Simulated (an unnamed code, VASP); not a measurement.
# Two plane-wave programs on ScAlSbP3

```
Sc Al Sb P
1.0
     4.73982    0.00000    0.00000
     0.00000    4.73982    0.00000
     0.00000    0.00000    5.51361
Sc Al Sb P
1 1 1 3
Cartesian
  0.0000 0.0000 0.0000
  2.3699 2.3699 2.7568
  2.3699 2.3699 0.0000
  0.0000 2.3699 2.7568
  2.3699 0.0000 2.7568
  0.0000 0.0000 2.7568
```

Alike in both runs: functional PBE; k mesh 8 × 8 × 8; occupations gaussian, width 0.1 eV; no spin polarisation.

The unnamed code relaxed the structure, and its values are those at the end. VASP's run is a single point on that final structure, the one shown.

|  | VASP | unnamed code |
| --- | --- | --- |
| version | VASP 6.6.1 | unnamed code |
| potentials or method | VASP PAW PBE potentials, release 64 (Sc_sv, Al, Sb, P) | scalar-relativistic, plane waves, PAW |
| plane-wave cutoff (eV) | 520 | 420 |
| valence electrons in the cell | 34 | 44 |

|  | VASP | unnamed code | unnamed code less VASP |
| --- | --- | --- | --- |
| gap on the k mesh at the Fermi level (eV) | none | none | - |
| pressure (GPa) | -0.1 | 0.0 | +0.03 |

A gap of «none» marks a metal or a gap that the smearing closes. VASP's potentials hold 34 valence electrons a cell and the unnamed code's 44, so a difference there can come from the potentials and not from the codes.

Neither program's run includes spin-orbit coupling.

Cost of the runs:

|  | unnamed code | VASP |
| --- | --- | --- |
| wall time | 35 s | not given |
| run on | 1 thread | 1 core |
| processor | Intel Xeon 6975P-C (Granite Rapids) | Intel Xeon 6975P-C |
| launch command | `dft run input.yaml --threads 1 --pin off --max-ram 2560MiB --backend cpu --events-out ev --progress --plain --runs-dir out` | `mpirun -np 1 vasp_std > vasp.out` |

Each run was timed once on a host shared with other jobs, which can slow it. The unnamed code's time covers its whole relaxation, of 4 steps. The unnamed code was a development build. These times show the scale of the cost.
